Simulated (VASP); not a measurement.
A run of VASP 6.6.1:

POSCAR

```
Ag
1.0
   -1.6751243396      1.6751243396      1.6751243396
    1.6751243396     -1.6751243396      1.6751243396
    1.6751243396      1.6751243396     -1.6751243396
Ag
1
Direct
    0.0000000000      0.0000000000      0.0000000000
```

Contents of INCAR.step1:

```
SYSTEM = Ag
PREC = Accurate
ENCUT = 520
ISMEAR = 0
SIGMA = 0.15
LREAL = .FALSE.
LASPH = .TRUE.
NELM = 60
NBANDS = 12
GGA = PE
ALGO = Normal
EDIFF = 1E-4
LWAVE = .TRUE.
LCHARG = .FALSE.
```

The input INCAR.step2:

```
SYSTEM = Ag
PREC = Accurate
ENCUT = 520
EDIFF = 1E-6
ISMEAR = 0
SIGMA = 0.15
LREAL = .FALSE.
LASPH = .TRUE.
NELM = 60
ALGO = Normal
ISIF = 2
LWAVE = .FALSE.
LCHARG = .FALSE.
METAGGA = R2SCAN
LMIXTAU = .TRUE.
NBANDS = 12
ISTART = 1
```

The input KPOINTS:

```
regular mesh
0
G
  26 26 26
  0 0 0
```

Potentials or basis: VASP PAW PBE potentials, release 64 (Ag).

Command:

```bash
$ cat potpaw_PBE.64/Ag/POTCAR > POTCAR
$ cp INCAR.step1 INCAR
$ mpirun -np 1 vasp_std > vasp.out
$ cp INCAR.step2 INCAR
$ mpirun -np 1 vasp_std > vasp.out
```

Hardware: 1 thread of AMD EPYC 7R13 Processor (Zen 3) (shared host).

Task: Estimate the wall time of this run.

Result: It took 6.5 min on 1 thread of AMD EPYC 7R13 Processor (Zen 3), on a shared host, peak memory 0.2 GiB. Counts: k points 511.
